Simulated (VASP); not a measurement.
Input of a VASP 6.6.1 run:

INCAR

```
ALGO = Normal ; EDIFF = 1E-6
ENCUT = 400 ; GGA_COMPAT = F
ISIF = 2 ; ISMEAR = -1
LASPH = T ; LCHARG = T
LELF = T ; LREAL = F
LVHAR = T ; LWAVE = F
NBANDS = 44 ; NELM = 120
NELMDL = -8 ; PREC = Accurate
SIGMA = 0.1
```

The input KPOINTS:

```
k-points
0
Gamma
  3 3 1
```

File POSCAR:

```
Al16SiH4
1.0
    5.7275650000      0.0000000000      0.0000000000
    2.8637820000      4.9602170000      0.0000000000
    0.0000000000      0.0000000000     19.0148060000
Al Si H
16 1 4
Direct
    0.0000000000      0.0000000000      0.0525905970
    0.4999999127      0.0000000000      0.0525905970
    0.0000000504      0.4999998992      0.0525905970
    0.5000001377      0.4999998992      0.0525905970
    0.1633041573      0.1678636237      0.1717547894
    0.6641629354      0.1689460360      0.1723255551
    0.1630301878      0.6692461237      0.1701415728
    0.6652593387      0.6669079196      0.1719812445
   -0.1694697660      0.3356502347      0.2926972802
    0.3236291022      0.3467747480      0.2893180188
   -0.1655126791      0.8338929527      0.2902740633
    0.3271065330      0.8366073500      0.2894797349
   -0.0072228882      0.0089439635      0.4147420174
    0.4887479633      0.0158696686      0.4057448180
   -0.0128138719      0.5129616305      0.4149750989
    0.4926473725      0.5114104887      0.4123317377
    0.6650013083      0.7220678047      0.6110039724
    0.5124811510      0.8138297175      0.5427663580
    0.6457669100      0.4946029579      0.6439398856
    0.9556074037      0.6236995277      0.5953624770
    0.5508470304      0.9549273752      0.6611111888
```

Potentials or basis: VASP PAW LDA potentials, release 64 (Al, Si, H).

Run with:

```bash
$ cat potpaw_LDA.64/Al/POTCAR potpaw_LDA.64/Si/POTCAR potpaw_LDA.64/H/POTCAR > POTCAR
$ mpirun -np 1 vasp_std > vasp.out
```

Problem. Estimate the largest force.

Solution. 0.252 eV/Å.

Problem. Predict the band gap on the k mesh.

Solution. Zero (bands 28 and 29 overlap by 0.33 eV).

Forces in eV/Å, atoms in the order of the input:
```
Al  -0.007  0.014 -0.166
Al  -0.006 -0.004 -0.140
Al  -0.018  0.001 -0.168
Al   0.007  0.003 -0.161
Al   0.014  0.016  0.038
Al   0.001  0.001  0.021
Al   0.013  0.005  0.097
Al  -0.005  0.016  0.022
Al  -0.002  0.015 -0.005
Al   0.009 -0.102  0.151
Al  -0.065  0.066  0.084
Al   0.056  0.030  0.102
Al  -0.007  0.006 -0.031
Al   0.004 -0.045  0.248
Al   0.037 -0.029 -0.055
Al  -0.024 -0.013  0.019
Si   0.009 -0.016  0.049
H   -0.091 -0.057  0.030
H   -0.058  0.055 -0.120
H    0.045  0.069  0.017
H    0.085 -0.033 -0.032
```

Caveat: the k points lie up to 0.42 Å⁻¹ apart; there is no dipole correction, which matters where the two faces differ.

The LDA single point behind this (21 atoms in its input) took 3.1 min (wall time) on one MPI rank of Intel Xeon 8481C. The host was shared with other jobs, which can slow a run.
